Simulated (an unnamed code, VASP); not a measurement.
# Cd: VASP beside the unnamed code

```xyz
2
Lattice="-2.8504 2.8504 1.4489 2.8504 -2.8504 1.4489 2.8504 2.8504 -1.4489" Properties=species:S:1:pos:R:3 pbc="T T T"
Cd    0.0000    0.0000    0.0000
Cd    0.0000    2.8504    0.7244
```

Alike in both runs: functional PBEsol; k mesh 22 × 22 × 22; occupations gaussian, width 0.1 eV; no spin polarisation.

The unnamed code relaxed the structure, and its values are those at the end. VASP's run is a single point on that final structure, the one shown.

```csv
,VASP,unnamed code
version,VASP 6.6.1,unnamed code
potentials or method,"VASP PAW PBE potentials, release 64 (Cd)","scalar-relativistic, plane waves, PAW"
plane-wave cutoff (eV),520,420
valence electrons in the cell,24,40
```

```tsv
	VASP	unnamed code	unnamed code less VASP
gap on the k mesh at the Fermi level (eV)	none	none	-
pressure (GPa)	0.3	0.0	-0.33
```

VASP's potentials were made for PBE, not for PBEsol. A gap of «none» marks a metal or a gap that the smearing closes. The functional is the same, so the differences come from potentials, cutoffs and numerics. VASP's potentials hold 24 valence electrons a cell and the unnamed code's 40, so a difference there can come from the potentials and not from the codes.
